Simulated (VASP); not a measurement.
Runs of VASP 6.6.1 on ZnO. The structure is that of space group P6_3mc (No. 186), or close to it. The cells are those of the table. 

```tsv
task	cell	k mesh	cutoff (eV)	smearing	k mesh for the DOS	occupations for the DOS	gap on the mesh (eV)	pressure (GPa)	largest force (eV/Å)
relaxation of cell and atoms	relaxed from a = 2.863, b = 2.863, c = 9.374 Å, angles 90.0, 90.0, 120.0°, 8 atoms	6 × 6 × 2	600	gaussian 0.1 eV	-	-	(a)	0.0	0.03
single point	a = 3.272, b = 3.272, c = 10.630 Å, angles 90.0, 90.0, 120.0°, 8 atoms	6 × 6 × 2	520	gaussian 0.1 eV	-	-	0.67	0.9	-
single point	a = 3.266, b = 3.274, c = 10.619 Å, angles 90.0, 89.9, 119.8°, 8 atoms	6 × 6 × 2	520	gaussian 0.1 eV	-	-	0.67	0.9	0.01
single point	a = 2.863, b = 2.863, c = 9.374 Å, angles 90.0, 90.0, 120.0°, 8 atoms	6 × 6 × 2	520	gaussian 0.1 eV	-	-	1.20	125.1	0.35
single point	a = 3.272, b = 3.272, c = 10.630 Å, angles 90.0, 90.0, 120.0°, 8 atoms	12 × 12 × 4	520	gaussian 0.02 eV	-	-	0.67	0.9	-
single point	a = 3.271, b = 3.271, c = 10.625 Å, angles 90.0, 90.0, 120.0°, 8 atoms	6 × 6 × 2	520	gaussian 0.1 eV	-	-	0.67	(b)	-
```

Alike in all rows: level PBE; potentials or basis VASP PAW PBE potentials, release 64 (Zn, O); no spin polarisation.

Task: Fill in the values left out.

Result: (a) 0.66; (b) 1.0.

Caveats: some runs use coarse meshes.

A k mesh can miss the band edges.

Wall-clock times with 8 atoms in the input: PBE single point (5 runs), 58 s to 4.2 min each; PBE cell relaxation, 4.3 min. They ran on one MPI rank of Intel Xeon 6975P-C. Launch command: `mpirun -np 1 vasp_std > vasp.out`. Each time covers all that its run computed. The hosts were shared with other jobs, which can slow a run.
